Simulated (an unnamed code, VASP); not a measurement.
Ga3C: VASP beside the unnamed code

```
Ga C
1.0
     4.34097    0.00000    0.00000
     0.00000    4.34097    0.00000
     0.00000    0.00000    4.34097
Ga C
3 1
Cartesian
  2.1705 0.0000 0.0000
  0.0000 2.1705 0.0000
  0.0000 0.0000 2.1705
  0.0000 0.0000 0.0000
```

Alike in both runs: task relaxation of cell and atoms; functional PBE; k mesh 10 × 10 × 10; occupations gaussian, width 0.1 eV; no spin polarisation.

```csv
,VASP,unnamed code
version,VASP 6.6.1,unnamed code
potentials or method,"VASP PAW PBE potentials, release 64 (Ga_d, C)","scalar-relativistic, plane waves, PAW"
plane-wave cutoff (eV),600,420
valence electrons in the cell,43,43
```

```tsv
	VASP	unnamed code	unnamed code less VASP
gap on the k mesh at the Fermi level, each at its own relaxed structure (eV)	none	none	-
relaxed volume (Å³/atom)	21.04	20.98	-0.063
relaxed length of the cell vector where the two differ most in proportion (Å)	4.382	4.378	-0.0044
```

A gap of «none» marks a metal or a gap that the smearing closes.

Time and hardware:

- unnamed code: 41 s of wall time on 1 thread of an Intel Xeon Platinum 8259CL (Skylake/Cascade Lake), started by `dft run input.yaml --threads 1 --pin off --max-ram 2560MiB --backend cpu --events-out ev --progress --plain --runs-dir out`.

Each run was timed once on a host shared with other jobs, which can slow it. The unnamed code's time covers its whole relaxation, of 4 steps. The unnamed code was a development build. These times show the scale of the cost.
